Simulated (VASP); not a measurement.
# I (P6/mmm) in VASP: single point with LDA

Aim: the single point of I with LDA.

Everything below comes from runs of VASP 6.6.1. Logs are shortened: lines on timing, memory, paths and dates and some standing lists are left out, and cuts for length are marked.

**1. The cell of the first run**

It takes space group P6/mmm (No. 191, hexagonal). Conventional cell: a = 4.147 Å, b = 4.147 Å, c = 4.576 Å, α = 90.00°, β = 90.00°, γ = 120.00°. Within 5.4 Å of I (site symmetry 6/mmm) lie 8 I at 4.15 to 4.58 Å.

**2. Single point, LDA**

File INCAR:

```
PREC     = Accurate       # precision mode
ENCUT    = 500            # plane-wave cutoff, eV
EDIFF    = 1E-6           # SCF threshold, eV
ISMEAR   = -1             # smearing method
SIGMA    = 0.05           # smearing width, eV
LREAL    = False          # projectors in reciprocal space
LASPH    = True           # aspherical terms in the spheres
NELM     = 120            # most SCF steps
ALGO     = Normal         # electronic algorithm
ISIF     = 2              # what is computed and relaxed
LWAVE    = False          # write WAVECAR
LCHARG   = False          # write CHGCAR
NBANDS   = 10             # bands
GGA_COMPAT= False
```

File KPOINTS:

```
regular mesh
0
Gamma
  8 8 6
```

File POSCAR:

```
I
1.0
    4.1468200000      0.0000000000      0.0000000000
   -2.0734100000      3.5912520000      0.0000000000
    0.0000000000      0.0000000000      4.5762290000
I
1
Direct
    0.6666666667      0.3333333333      0.0000000000
```

Potentials or basis: VASP PAW LDA potentials, release 64 (I).

Launch:

```console
cat potpaw_LDA.64/I/POTCAR > POTCAR
mpirun -np 1 vasp_std > vasp.out
```

OUTCAR:

```text
PREC = Accurate
   ENCUT = 500
   EDIFF = 1E-6
   ISMEAR = -1
   LREAL = False
   LASPH = True
   NELM = 120
   ISIF = 2

 ion  position               nearest neighbor table
   1  0.667  0.333  0.000-

  LATTYP: Found a hexagonal cell.
 ALAT       =     4.1468200000
 C/A-ratio  =     1.1035513960

  Lattice vectors:

 A1 = (   4.1468200000,   0.0000000000,   0.0000000000)
 A2 = (  -2.0734100000,   3.5912520000,   0.0000000000)
 A3 = (   0.0000000000,   0.0000000000,   4.5762290000)

Analysis of symmetry for initial positions (statically):
=====================================================================
 Subroutine PRICEL returns:
 Original cell was already a primitive cell.

 Routine SETGRP: Setting up the symmetry group for a
 hexagonal supercell.

 Subroutine GETGRP returns: Found 24 space group operations
 (whereof 12 operations were pure point group operations)
 out of a pool of 24 trial point group operations.

The static configuration has the point symmetry D_3h.
 The point group associated with its full space group is D_6h.

Analysis of symmetry for dynamics (positions and initial velocities):
=====================================================================
 Subroutine PRICEL returns:
 Original cell was already a primitive cell.

 Routine SETGRP: Setting up the symmetry group for a
 hexagonal supercell.

 Subroutine GETGRP returns: Found 24 space group operations
 (whereof 12 operations were pure point group operations)
 out of a pool of 24 trial point group operations.

The dynamic configuration has the point symmetry D_3h.
 The point group associated with its full space group is D_6h.

 Subroutine INISYM returns: Found 24 space group operations
 (whereof 12 operations are pure point group operations),
 and found     1 'primitive' translations

----------------------------------------------------------------------------------------

                                     Primitive cell

  volume of cell :      68.1505

  direct lattice vectors                    reciprocal lattice vectors
     4.146820000  0.000000000  0.000000000     0.241148639  0.139227211  0.000000000
    -2.073410000  3.591252000  0.000000000     0.000000000  0.278454422  0.000000000
     0.000000000  0.000000000  4.576229000     0.000000000  0.000000000  0.218520533

  length of vectors
     4.146820000  4.146820463  4.576229000     0.278454453  0.278454422  0.218520533

  position of ions in fractional coordinates (direct lattice)
     0.666666667  0.333333333  0.000000000

  ion indices of the primitive-cell ions
   primitive index   ion index
                 1           1

----------------------------------------------------------------------------------------

 KPOINTS: regular mesh

Automatic generation of k-mesh.
 Grid dimensions read from file:
 generate k-points for:    8    8    6

 Generating k-lattice:

  Cartesian coordinates                     Fractional coordinates (reciprocal lattice)
     0.030143580  0.017403401  0.000000000     0.125000000  0.000000000  0.000000000
     0.000000000  0.034806803  0.000000000     0.000000000  0.125000000  0.000000000
     0.000000000  0.000000000  0.036420089     0.000000000  0.000000000  0.166666667

  Length of vectors
     0.034806807  0.034806803  0.036420089

  Shift w.r.t. Gamma in fractional coordinates (k-lattice)
     0.000000000  0.000000000  0.000000000

 Subroutine IBZKPT returns following result:
 ===========================================

 Found     40 irreducible k-points:

 Following reciprocal coordinates:
            Coordinates               Weight
  0.000000  0.000000  0.000000      1.000000
  0.125000 -0.000000  0.000000      6.000000
  0.250000 -0.000000  0.000000      6.000000
  0.375000 -0.000000  0.000000      6.000000
  0.500000 -0.000000  0.000000      3.000000
  0.125000  0.125000  0.000000      6.000000
[... 16 lines left out ...]
  0.250000 -0.000000  0.333333     12.000000
  0.375000 -0.000000  0.333333     12.000000
 [... further k-points ...]
   k-points           NKPTS =     40   k-points in BZ     NKDIM =     40   number of bands    NBANDS=     10
   number of dos      NEDOS =    301   number of ions     NIONS =      1
   total plane-waves  NPLWV =  32400
   dimension x,y,z NGX =    30 NGY =   30 NGZ =   36
   dimension x,y,z NGXF=    60 NGYF=   60 NGZF=   72
   ions per type =               1
   NGX,Y,Z   is equivalent  to a cutoff of  12.03, 12.03, 13.08 a.u.
   NGXF,Y,Z  is equivalent  to a cutoff of  24.05, 24.05, 26.16 a.u.
 SYSTEM =  unknown system
   PREC   = accura    normal or accurate (medium, high low for compatibility)
   ISTART =      0    job   : 0-new  1-cont  2-samecut
   ICHARG =      2    charge: 1-file 2-atom 10-const
   ISPIN  =      1    spin polarized calculation?
   LNONCOLLINEAR =      F non collinear calculations
   LSORBIT =      F    spin-orbit coupling
   LASPH  =      T    aspherical Exc in radial PAW
   ENCUT  =  500.0 eV  36.75 Ry    6.06 a.u.   7.56  7.56  8.34*2*pi/ulx,y,z
   NELM   =    120;   NELMIN=  2; NELMDL= -5     # of ELM steps
   EDIFF  = 0.1E-05   stopping-criterion for ELM
   LREAL  =      F    real-space projection
[... 7 lines left out ...]
   TEBEG  =    0.0;   TEEND  =   0.0 temperature during run
   PSTRESS=    0.0 pullay stress
   NELECT =       7.0000    total number of electrons
   NUPDOWN=      -1.0000    fix difference up-down
   EMIN   =  10.00;   EMAX   =-10.00  energy-range for DOS
   EFERMI =   0.00;   METHOD = LEGACY
   ISMEAR =    -1;   SIGMA  =   0.05  broadening in eV -4-tet -1-fermi 0-gaus
   EFERMI_NEDOS =   21; number of points for ismear=-14 and -15
   IALGO  =     38    algorithm
   IMIX   =      4    mixing-type and parameters
     AMIX     =   0.40;   BMIX     =  1.00
     AMIX_MAG =   1.60;   BMIX_MAG =  1.00
  volume/ion in A,a.u.               =      68.15       459.90
  Fermi-wavevector in a.u.,A,eV,Ry     =   0.766687  1.448828  7.997619  0.587808
  Thomas-Fermi vector in A             =   1.867080
   LORBIT       =      0    0 simple, 1 ext, 2 COOP (PROOUT), +10 PAW based schemes
   GGA     = CA    functional components
   LHFCALC =     F    Hartree Fock is set to
   AEXX    =    0.0000 exact exchange contribution
   IVDW    =     0    specifies the selected vdW correction
   LEPSILON=     F    determine dielectric tensor
   LRPA    =     F    only Hartree local field effects (RPA)
 non-spin polarized calculation
  energy-cutoff  :      500.00
  volume of cell :       68.15
 maximum number of plane-waves:      1747
   NGX = 15   NGY = 15   NGZ = 17

 number of electron       7.0000001 magnetization

 Free energy of the ion-electron system (eV)
  ---------------------------------------------------
  ext. energy  EPLUGINS =         0.00000000
  ---------------------------------------------------
  free energy    TOTEN  =        -0.96085919 eV

  energy without entropy =       -0.93016662  energy(sigma->0) =       -0.94551290

 E-fermi :  -1.5862     XC(G=0):  -6.6263

 val. band max:       -1.5997230539   @ k =   0.1250  -0.0000   0.1667
 cond. band min:      -1.5846207346   @ k =   0.3750  -0.0000   0.0000
 fundamental gap:      0.0151023193
 Fermi energy:        -1.5862416741

 k-point     1 :       0.0000    0.0000    0.0000
  band No.  band energies     occupation
      1     -12.9268      2.00000
      2      -1.9555      1.99876
      3      -1.1657      0.00044
      4      -1.1657      0.00044
      5       3.4331      0.00000
      6       5.9876      0.00000
      7       8.2526      0.00000
      8       8.2526      0.00000
      9      10.6169      0.00000
     10      11.4109      0.00000

 k-point     2 :       0.1250   -0.0000    0.0000
  band No.  band energies     occupation
      1     -12.8756      2.00000
      2      -1.8963      1.99595
      3      -1.6305      1.41569
      4      -1.2558      0.00269
      5       3.7999      0.00000
      6       6.3449      0.00000
      7       7.5863      0.00000
      8       8.6518      0.00000
      9      10.1009      0.00000
     10      11.8314      0.00000

 k-point     3 :       0.2500   -0.0000    0.0000
  band No.  band energies     occupation
      1     -12.7467      2.00000
      2      -2.5263      2.00000
      3      -1.7462      1.92155
      4      -1.4590      0.14561
      5       4.4755      0.00000
      6       6.2850      0.00000
      7       7.8839      0.00000
      8       8.7735      0.00000
      9       9.7599      0.00000
     10      11.3856      0.00000

 k-point     4 :       0.3750   -0.0000    0.0000
  band No.  band energies     occupation
      1     -12.6090      2.00000
      2      -3.2571      2.00000
      3      -1.6453      1.53058
      4      -1.5846      0.98379
      5       4.9308      0.00000
      6       6.1615      0.00000
      7       7.8675      0.00000
      8       8.1959      0.00000
      9      11.0503      0.00000
     10      11.3131      0.00000

 k-point     5 :       0.5000   -0.0000    0.0000
  band No.  band energies     occupation
      1     -12.5491      2.00000
      2      -3.5315      2.00000
      3      -1.7183      1.86694
      4      -1.5138      0.38023
      5       4.9532      0.00000
      6       6.6411      0.00000
      7       7.5425      0.00000
      8       7.5616      0.00000
      9      10.9302      0.00000
     10      12.2597      0.00000

 k-point     6 :       0.1250    0.1250    0.0000
  band No.  band energies     occupation
      1     -12.7854      2.00000
      2      -2.2401      2.00000
      3      -1.7913      1.96743
      4      -1.4676      0.17057
      5       4.3292      0.00000
      6       6.9281      0.00000
      7       6.9774      0.00000
      8       9.1531      0.00000
      9       9.5029      0.00000
     10      11.1925      0.00000
[... 183 lines left out ...]
 k-point    21 :       0.0000    0.0000    0.3333
  band No.  band energies     occupation
      1     -12.8683      2.00000
      2      -2.7918      2.00000
      3      -1.1110      0.00015
      4      -1.1110      0.00015
      5       4.9007      0.00000
      6       6.7079      0.00000
      7       8.5356      0.00000
      8       8.5356      0.00000
      9      10.5245      0.00000
     10      10.5471      0.00000

 k-point    22 :       0.1250   -0.0000    0.3333
  band No.  band energies     occupation
      1     -12.8182      2.00000
      2      -2.7137      2.00000
      3      -1.5488      0.64209
      4      -1.1985      0.00086
      5       5.3031      0.00000
      6       6.7468      0.00000
      7       7.9285      0.00000
      8       8.9296      0.00000
      9       9.3365      0.00000
     10      10.1904      0.00000

 k-point    23 :       0.2500   -0.0000    0.3333
  band No.  band energies     occupation
      1     -12.6917      2.00000
      2      -2.5299      2.00000
      3      -2.3948      2.00000
      4      -1.3964      0.04391
      5       5.4788      0.00000
      6       6.3591      0.00000
      7       8.3591      0.00000
      8       8.6652      0.00000
      9       9.5177      0.00000
     10      10.1712      0.00000

 k-point    24 :       0.3750   -0.0000    0.3333
  band No.  band energies     occupation
      1     -12.5569      2.00000
      2      -3.1359      2.00000
      3      -2.2773      2.00000
      4      -1.5784      0.92181
      5       5.0813      0.00000
      6       5.7524      0.00000
      7       8.4596      0.00000
      8       9.1587      0.00000
      9      10.0523      0.00000
     10      10.7814      0.00000

 [... further k-points ...]

------------------------ aborting loop because EDIFF is reached ----------------------------------------

  FORCE on cell =-STRESS in cart. coord.  units (eV):
  Direction    XX          YY          ZZ          XY          YZ          ZX
  --------------------------------------------------------------------------------------
  -------------------------------------------------------------------------------------
  Total       -1.8937476     -1.8937482     -0.6426346      0.0000000      0.0000000      0.0000000
  in kB      -44.5208929    -44.5209061    -15.1079622      0.0000000      0.0000000      0.0000000
  external PRESSURE =     -34.7165870 kB  Pullay stress =       0.0000000 kB

 VOLUME and BASIS-vectors are now :
 -----------------------------------------------------------------------------
  energy-cutoff  :      500.00
  volume of cell :       68.15
      direct lattice vectors                 reciprocal lattice vectors
     4.146820000  0.000000000  0.000000000     0.241148639  0.139227211  0.000000000
    -2.073410000  3.591252000  0.000000000     0.000000000  0.278454422  0.000000000
     0.000000000  0.000000000  4.576229000     0.000000000  0.000000000  0.218520533

 POSITION                                       TOTAL-FORCE (eV/Angst)
 -----------------------------------------------------------------------------------
      2.07341      1.19708      0.00000         0.000000      0.000000      0.000000
 -----------------------------------------------------------------------------------
    total drift:                               -0.000000      0.000000     -0.000000

  FREE ENERGIE OF THE ION-ELECTRON SYSTEM (eV)
  ---------------------------------------------------
  free  energy   TOTEN  =        -0.9608591893 eV

  energy  without entropy=       -0.9301666197  energy(sigma->0) =       -0.94551290
```

Wall time 15 s (1 thread of Intel Xeon 8481C, shared host); peak memory 0.16 GiB.

What came out:

```yaml
Free_energy: -0.9609 eV
Pressure: -3.5 GPa
Band_gap_on_the_k_mesh: zero (an odd number of electrons rules out a gap without spin polarisation)
```

Caveat: the cell stands under tension; spin-orbit coupling is left out, which moves the levels of the heavy elements; an odd number of electrons without spin polarisation forces a metal; a magnetic or distorted state may lie lower.
